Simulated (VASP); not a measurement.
Input of a VASP 6.6.1 run:

Contents of INCAR:

```
SYSTEM = ReBi
  PREC = Accurate
  ENCUT = 600
  EDIFF = 1E-7
  ISMEAR = -1
  SIGMA = 0.1
  LREAL = .False.
  LASPH = .True.
  NELM = 120
  ALGO = Normal
  ISIF = 3
  LWAVE = .False.
  LCHARG = .False.
  IBRION = 2
  NSW = 60
  EDIFFG = -0.005
  PSTRESS = 220.0
  GGA_COMPAT = .False.
  NELMIN = 4
```

File KPOINTS:

```
regular mesh
0
Gamma
  12 12 12
  0 0 0
```

The input POSCAR:

```
ReBi
1.0
    0.0000000000      2.6546990768      2.6546990768
    2.6546990768      0.0000000000      2.6546990768
    2.6546990768      2.6546990768      0.0000000000
Re Bi
1 1
Direct
    0.0000000000      0.0000000000      0.0000000000
    0.5000000000      0.5000000000      0.5000000000
```

Potentials or basis: VASP PAW LDA potentials, release 64 (Re, Bi_d).

Run with:

```bash
$ cat potpaw_LDA.64/Re/POTCAR potpaw_LDA.64/Bi_d/POTCAR > POTCAR
$ mpirun -np 1 vasp_std > vasp.out
```

Problem. Estimate the space group after relaxing (to 0.1 Å).

Solution. Fm-3m (No. 225).

Problem. Predict the band gap on the k mesh.

Solution. Zero (bands 11 and 12 overlap by 0.34 eV).

Step by step:
```tsv
step	energy change (eV)	largest force (eV/Å)	pressure (GPa)	volume (Å³)
1	0.0000	0.0000	23.74	37.42
2	-0.1402	0.0000	16.82	38.53
3	-0.0380	0.0000	21.97	37.68
```

Caveat: the cell is relaxed towards a set pressure, so the run minimises the enthalpy, not the energy; spin-orbit coupling is left out, which moves the levels of the heavy elements.

Cost: the LDA cell relaxation behind this (2 atoms in its input) took 4.7 min (wall time) on one MPI rank of Intel Xeon 8481C. The host was shared, so the time is rough.
